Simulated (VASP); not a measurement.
**SiHgRh: single point with PBE**

SiHgRh:

```xyz
6
Lattice="0.0000 0.0000 -2.8663 2.2317 -3.8654 0.0000 -6.6950 -3.8654 0.0000" Properties=species:S:1:pos:R:3 pbc="T T T"
Si   -4.4633   -5.1538   -1.4331
Si   -2.2317   -1.2885   -1.4331
Hg   -2.2317   -3.8654   -1.4331
Hg    0.0000    0.0000   -1.4331
Rh   -4.4633   -2.5769    0.0000
Rh    0.0000   -2.5769    0.0000
```

- Program: VASP 6.6.1
- Task: single point
- Functional: PBE
- Potentials or basis: VASP PAW PBE potentials, release 64 (Si, Hg, Rh_pv)
- Cutoff: 500 eV
- k mesh: 8 × 6 × 4
- Occupations: gaussian, width 0.2 eV
- Spin: no spin polarisation
- Dipole correction: no
- Further INCAR settings: ALGO = Normal; EDIFF = 1e-06; NBANDS = 40

```json
{"Pressure": "0.6 GPa", "Largest force": "0.014 eV/Å", "Band gap on the k mesh": "zero (bands 31 and 32 overlap by 1.69 eV)"}
```

Forces on the atoms (eV/Å):
```
Si  -0.012 -0.007  0.000
Si  -0.012 -0.007  0.000
Hg   0.011  0.006  0.000
Hg   0.011  0.006  0.000
Rh   0.001  0.001  0.000
Rh   0.001  0.001  0.000
```

Levels at points of the mesh, in eV from the Fermi level:
| k point | band 29 | band 30 | band 31 | band 32 | band 33 | band 34 |
| --- | --- | --- | --- | --- | --- | --- |
| (0.00, 0.00, 0.00) | -0.72 | -0.72 | -0.67 | 1.19 | 1.85 | 1.85 |
| (0.50, 0.00, 0.00) | -0.81 | -0.22 | 0.68 | 1.40 | 1.40 | 1.94 |
| (0.00, 0.50, 0.00) | -0.90 | -0.90 | -0.71 | -0.71 | 2.92 | 2.92 |
| (0.50, 0.50, 0.00) | -0.33 | -0.33 | -0.13 | -0.13 | 0.80 | 0.80 |
| (0.00, 0.00, 0.50) | -0.70 | -0.70 | -0.59 | -0.59 | 0.25 | 0.25 |
| (0.50, 0.00, 0.50) | 0.04 | 0.04 | 0.34 | 0.34 | 2.05 | 2.05 |
| (0.00, 0.50, 0.50) | -0.94 | -0.94 | -0.67 | -0.67 | 1.19 | 1.19 |
| (0.50, 0.50, 0.50) | -0.81 | -0.81 | -0.22 | -0.22 | 1.94 | 1.94 |

Run time: 2.7 min on 1 thread of Intel Xeon 8481C, on a shared host, peak memory 0.34 GiB.

Caveat: spin-orbit coupling is left out, which moves the levels of the heavy elements.
